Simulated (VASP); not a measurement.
# CmAs (Fm-3m) in VASP: further runs, part 2 of 2

VASP 6.6.1. Earlier steps stand in the parts before.

## 6. Single point, PBE, collinear spin

Input file INCAR:

```
PREC     = Accurate       # precision mode
ENCUT    = 650            # plane-wave cutoff, eV
EDIFF    = 1E-6           # SCF threshold, eV
ISMEAR   = 0              # smearing method
SIGMA    = 0.05           # smearing width, eV
LREAL    = F              # projectors in reciprocal space
LASPH    = T              # aspherical terms in the spheres
NELM     = 100            # most SCF steps
ALGO     = Normal         # electronic algorithm
ISIF     = 2              # what is computed and relaxed
LWAVE    = F              # write WAVECAR
LCHARG   = F              # write CHGCAR
ISPIN    = 2              # spin polarisation
MAGMOM   = 7 0            # initial moments
LORBIT   = 11             # projections on sites
LMAXMIX  = 6              # l up to which the mixer works
GGA      = PE             # functional
NBANDS   = 22             # bands
ADDGRID  = F
```

Input file KPOINTS:

```
regular mesh
0
Gamma
  2 2 2
```

Input file POSCAR:

```
CmAs
1.0
    0.0000000000      2.9505000000      2.9505000000
    2.9505000000      0.0000000000      2.9505000000
    2.9505000000      2.9505000000      0.0000000000
Cm As
1 1
Direct
    0.5000000000      0.5000000000      0.5000000000
    0.0000000000      0.0000000000      0.0000000000
```

Potentials or basis: VASP PAW PBE potentials, release 64 (Cm, As).

Run with:

```bash
> cat potpaw_PBE.64/Cm/POTCAR potpaw_PBE.64/As/POTCAR > POTCAR
> mpirun -np 1 vasp_std > vasp.out
```

OUTCAR:

```text
PREC = Accurate
   ENCUT = 650
   EDIFF = 1E-6
   ISMEAR = 0
   LREAL = F
   LASPH = T
   NELM = 100
   ISIF = 2
   ISPIN = 2
   LORBIT = 11
   GGA = PE

 Found      3 irreducible k-points:

 Following reciprocal coordinates:
            Coordinates               Weight
  0.000000  0.000000  0.000000      1.000000
  0.500000  0.000000  0.000000      4.000000
  0.500000  0.500000  0.000000      3.000000
   k-points           NKPTS =      3   k-points in BZ     NKDIM =      3   number of bands    NBANDS=     22
   number of dos      NEDOS =    301   number of ions     NIONS =      2
   total plane-waves  NPLWV =  46656
   dimension x,y,z NGX =    36 NGY =   36 NGZ =   36
   dimension x,y,z NGXF=    72 NGYF=   72 NGZF=   72
   ions per type =               1   1
   NGX,Y,Z   is equivalent  to a cutoff of  14.34, 14.34, 14.34 a.u.
   NGXF,Y,Z  is equivalent  to a cutoff of  28.69, 28.69, 28.69 a.u.
 SYSTEM =  unknown system
   PREC   = accura    normal or accurate (medium, high low for compatibility)
   ISTART =      0    job   : 0-new  1-cont  2-samecut
   ICHARG =      2    charge: 1-file 2-atom 10-const
   ISPIN  =      2    spin polarized calculation?
   LNONCOLLINEAR =      F non collinear calculations
   LSORBIT =      F    spin-orbit coupling
   LASPH  =      T    aspherical Exc in radial PAW
   ENCUT  =  650.0 eV  47.77 Ry    6.91 a.u.   8.67  8.67  8.67*2*pi/ulx,y,z
   NELM   =    100;   NELMIN=  2; NELMDL= -5     # of ELM steps
   EDIFF  = 0.1E-05   stopping-criterion for ELM
   LREAL  =      F    real-space projection
   EDIFFG = 0.1E-04   stopping-criterion for IOM
   NSW    =      0    number of steps for IOM
   IBRION =     -1    ionic relax: 0-MD 1-quasi-New 2-CG
   NFREE  =      0    steps in history (QN), initial steepest desc. (CG)
   ISIF   =      2    stress and relaxation
   ISYM   =      2    0-nonsym 1-usesym 2-fastsym
   POTIM  = 0.5000    time-step for ionic-motion
   TEBEG  =    0.0;   TEEND  =   0.0 temperature during run
   PSTRESS=    0.0 pullay stress
   NELECT =      23.0000    total number of electrons
   NUPDOWN=      -1.0000    fix difference up-down
   EMIN   =  10.00;   EMAX   =-10.00  energy-range for DOS
   EFERMI =   0.00;   METHOD = LEGACY
   ISMEAR =     0;   SIGMA  =   0.05  broadening in eV -4-tet -1-fermi 0-gaus
   EFERMI_NEDOS =   21; number of points for ismear=-14 and -15
[... 29 lines left out ...]

  energy without entropy =      -24.23193436  energy(sigma->0) =      -24.23722364

 E-fermi :   7.5605     XC(G=0): -10.5680

 val. band max:        7.5605062505   @ k =   0.5000   0.5000   0.0000
 cond. band min:       7.5605063085   @ k =   0.5000   0.5000   0.0000
 fundamental gap:      0.0000000580
 Fermi energy:         7.5605062795

 spin component 1

 k-point     1 :       0.0000    0.0000    0.0000
  band No.  band energies     occupation
      1     -44.2367      1.00000
      2     -13.9597      1.00000
      3     -13.9597      1.00000
      4     -13.9597      1.00000
      5      -3.6861      1.00000
      6       4.5357      1.00000
[... 64 lines left out ...]
     21      13.3941      0.00000
     22      17.6687      0.00000
 Fermi energy:         7.5605062795

 spin component 2

 k-point     1 :       0.0000    0.0000    0.0000
  band No.  band energies     occupation
      1     -40.6600      1.00000
      2     -11.3862      1.00000
      3     -11.3862      1.00000
      4     -11.3862      1.00000
      5      -3.8645      1.00000
      6       6.5718      1.00000
[... 64 lines left out ...]
     21      14.5047      0.00000
     22      17.8668      0.00000

------------------------ aborting loop because EDIFF is reached ----------------------------------------

  FORCE on cell =-STRESS in cart. coord.  units (eV):
  Direction    XX          YY          ZZ          XY          YZ          ZX
  --------------------------------------------------------------------------------------
  -------------------------------------------------------------------------------------
  Total       -1.0193447     -1.0193447     -1.0193447      0.0000000     -0.0000000     -0.0000000
  in kB      -31.7917759    -31.7917759    -31.7917759      0.0000000     -0.0000000     -0.0000000
  external PRESSURE =     -31.7917759 kB  Pullay stress =       0.0000000 kB

 VOLUME and BASIS-vectors are now :
 -----------------------------------------------------------------------------
  energy-cutoff  :      650.00
  volume of cell :       51.37
      direct lattice vectors                 reciprocal lattice vectors
     0.000000000  2.950500000  2.950500000    -0.169462803  0.169462803  0.169462803
     2.950500000  0.000000000  2.950500000     0.169462803 -0.169462803  0.169462803
     2.950500000  2.950500000  0.000000000     0.169462803  0.169462803 -0.169462803

 POSITION                                       TOTAL-FORCE (eV/Angst)
 -----------------------------------------------------------------------------------
      2.95050      2.95050      2.95050        -0.000000      0.000000      0.000000
      0.00000      0.00000      0.00000         0.000000     -0.000000     -0.000000
 -----------------------------------------------------------------------------------
    total drift:                                0.000000      0.000000      0.000000

  FREE ENERGIE OF THE ION-ELECTRON SYSTEM (eV)
  ---------------------------------------------------
  free  energy   TOTEN  =       -24.2425129145 eV

  energy  without entropy=      -24.2319343598  energy(sigma->0) =      -24.23722364

 total charge

# of ion       s       p       d       f       tot
--------------------------------------------------
    1        2.112   6.241   0.773   7.022  16.147
    2        1.202   1.613   0.027   0.000   2.842
--------------------------------------------------
tot          3.314   7.854   0.800   7.022  18.989

 magnetization (x)

# of ion       s       p       d       f       tot
--------------------------------------------------
    1        0.013  -0.119   0.074   6.468   6.436
    2       -0.012  -0.219   0.002   0.000  -0.230
--------------------------------------------------
tot          0.000  -0.338   0.075   6.468   6.206
```

Run time: 40 s. Hardware: 1 thread of AMD EPYC 7R13 (Zen 3), shared host; peak memory 0.23 GiB.

No test shows these settings to be converged.

What came out:

| Quantity | Value |
| --- | --- |
| Free energy | -24.2425 eV |
| Pressure | -3.2 GPa |
| Net moment | 6.25 μB per cell |
| Site moments | Cm +6.44; As -0.23 μB |
| Valence electrons inside the program's atomic spheres | Cm 16.15; As 2.84 |

Caveat: the k points lie up to 0.92 Å⁻¹ apart, too coarse for converged energies, forces and pressures; the magnetic or orbital state may not be the lowest; spin-orbit coupling is left out, which moves the levels of the heavy elements.
